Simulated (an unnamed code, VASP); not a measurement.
**AlNi in VASP and in the unnamed code**

INCAR

```
  ALGO = Normal
  EDIFF = 1E-6
  ENCUT = 520
  GGA = PS
  ISIF = 2
  ISMEAR = -1
  ISPIN = 2
  LASPH = True
  LCHARG = False
  LMAXMIX = 4
  LORBIT = 11
  LREAL = False
  LWAVE = False
  MAGMOM = 1 0
  NBANDS = 18
  NELM = 150
  PREC = Accurate
  SIGMA = 0.05
```

Contents of KPOINTS:

```
k-points
0
Gamma
  10 10 9
```

POSCAR

```
AlNi
1.0
    1.9642060572     -1.9788929679      0.0000000000
    1.9642060572      1.9788929679      0.0000000000
    0.0000000000      0.0000000000      3.1402166928
Ni Al
1 1
Direct
    0.5000000000      0.5000000000      0.5000000000
    0.0000000000      0.0000000000      0.0000000000
```

The input input.yaml:

```yaml
crystal:
  lattice:
    - [1.9642060572, -1.9788929679, 0.0]
    - [1.9642060572, 1.9788929679, 0.0]
    - [0.0, 0.0, 3.1402166928]
  atoms:
    - { symbol: Ni, position: [0.5, 0.5, 0.5], spin: 1.0 }
    - { symbol: Al, position: [0.0, 0.0, 0.0] }
kpoints:
  mp_grid: { grid: [10, 10, 9] }
scf:
  occupations: { method: fermi_dirac, width: 0.05 }
hamiltonian:
  xc: pbesol
  pseudopotentials: { kind: all_electron, lapw: { basis_error: 0.0005 } }
magnetization:
  spin_polarized: true
output:
  forces: true
  stress: true
  eigenvalues: true
```

Change from the starting cell: volume scaled by 1.04.

Alike in both runs: task single point; functional PBEsol; k mesh 10 × 10 × 9; occupations fermi-dirac, width 0.05 eV; collinear spin.

|  | VASP | unnamed code |
| --- | --- | --- |
| version | VASP 6.6.1 | unnamed code |
| potentials or method | VASP PAW PBE potentials, release 64 (Ni, Al), cutoff 520 eV | all-electron LAPW, scalar-relativistic |

```tsv
	VASP	unnamed code	unnamed code less VASP
gap on the k mesh at the Fermi level (eV)	none	none	-
pressure (GPa)	-5.2	-5.8	-0.59
traceless stress, the component that is largest in VASP (GPa)	-4.38	-4.23	+0.151
net moment per atom (μB)	0.00	0.00	0.000
```

VASP's potentials were made for PBE, not for PBEsol. A gap of «none» marks a metal or a gap that the smearing closes. The unnamed code ran all-electron here, and VASP with PAW potentials.

Run times:

|  | VASP | unnamed code |
| --- | --- | --- |
| wall time | not given | 24 s |
| run on | 1 core | 2 threads |
| processor | Intel Xeon Platinum 8488C (Sapphire Rapids) | AMD EPYC 7R43 (Zen 3) |
| launch command | `mpirun -np 1 vasp_std > vasp.out` | `dft run input.yaml --threads 2 --pin off --max-ram 6144MiB --backend cpu --events-out ev --progress --plain --runs-dir out` |

Each time is that of a single run on a shared host, so it is rough. A time includes anything else that the run computed. The unnamed code was a development build.
